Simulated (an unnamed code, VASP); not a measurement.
**Two plane-wave programs on Mo2N**

INCAR

```
SYSTEM = Mo2N
PREC     = Accurate       ! precision mode
ENCUT    = 520            ! plane-wave cutoff, eV
EDIFF    = 1E-6           ! SCF threshold, eV
ISMEAR   = 0              ! smearing method
SIGMA    = 0.1            ! smearing width, eV
LREAL    = .FALSE.        ! projectors in reciprocal space
LASPH    = .TRUE.         ! aspherical terms in the spheres
NELM     = 120            ! most SCF steps
ALGO     = Normal         ! electronic algorithm
ISIF     = 2              ! what is computed and relaxed
LWAVE    = .FALSE.        ! write WAVECAR
LCHARG   = .TRUE.         ! write CHGCAR
LDIPOL   = .TRUE.       
IDIPOL   = 3            
DIPOL    = 0.5 0.5 0.500
GGA      = PE             ! functional
IVDW     = 12             ! dispersion correction
LELF     = .TRUE.         ! ELF
LVHAR    = .TRUE.       
LVACPOTAV= .TRUE.       
NBANDS   = 24             ! bands
GGA_COMPAT= .FALSE.      
NELMDL   = -8
```

The input KPOINTS:

```
regular mesh
0
G
  18 18 1
  0 0 0
```

Contents of POSCAR:

```
Mo2N
1.0
    2.9930000000      0.0000000000      0.0000000000
   -1.4965000000      2.5920140335      0.0000000000
    0.0000000000      0.0000000000     30.0000000000
Mo N
2 1
Direct
    0.3333333333      0.6666666667      0.5470166667
    0.6666666667      0.3333333333      0.4529833333
    0.0000000000      0.0000000000      0.5000000000
```

Input for the unnamed code:

```yaml
crystal:
  lattice:
    - [2.993, 0.0, 0.0]
    - [-1.4965, 2.5920140335, 0.0]
    - [0.0, 0.0, 30.0]
  atoms:
    - { symbol: Mo, position: [0.3333333333, 0.6666666667, 0.5470166667] }
    - { symbol: Mo, position: [0.6666666667, 0.3333333333, 0.4529833333] }
    - { symbol: "N", position: [0.0, 0.0, 0.5] }
  periodic: [true, true, false]
basis:
  ecutwfc: 420
kpoints:
  mp_grid: { grid: [18, 18, 1] }
hamiltonian:
  xc: pbe
  pseudopotentials: { kind: paw, paw: { folder: soft_1 } }
  dispersion: d3bj
scf:
  occupations: { method: gaussian, width: 0.1 }
output:
  forces: true
  stress: true
  eigenvalues: true
```

Alike in both runs: task single point; functional PBE; dispersion D3(BJ); k mesh 18 × 18 × 1; occupations gaussian, width 0.1 eV; no spin polarisation.

|  | VASP | unnamed code |
| --- | --- | --- |
| version | VASP 6.6.1 | unnamed code |
| potentials or method | VASP PAW PBE potentials, release 64 (Mo_sv, N), cutoff 520 eV | scalar-relativistic, plane waves, PAW |
| valence electrons in the cell | 33 | 33 |

VASP gave:

```
gap on the k mesh at the Fermi level (eV)  : none
rms of the force components (eV/Å)         : 0.993
work function, face that differs most (eV) : 4.93
```

Estimate the unnamed code's values.

gap on the k mesh at the Fermi level (eV): none; rms of the force components (eV/Å): 1.007; work function, face that differs most (eV): 4.93.

Atom by atom the forces differ by 0.013 eV/Å (rms over components). A gap of «none» marks a metal or a gap that the smearing closes.

Run times:

- unnamed code: 5.6 s of wall time on 2 threads of an Arm Neoverse V2, started by `dft run input.yaml --threads 2 --pin off --max-ram 6144MiB --backend cpu --events-out ev --progress --plain --runs-dir out`.

Each run was timed once on a shared host, so it is rough. A time includes anything else that the run computed. The unnamed code was a development build. These times show the scale of the cost.
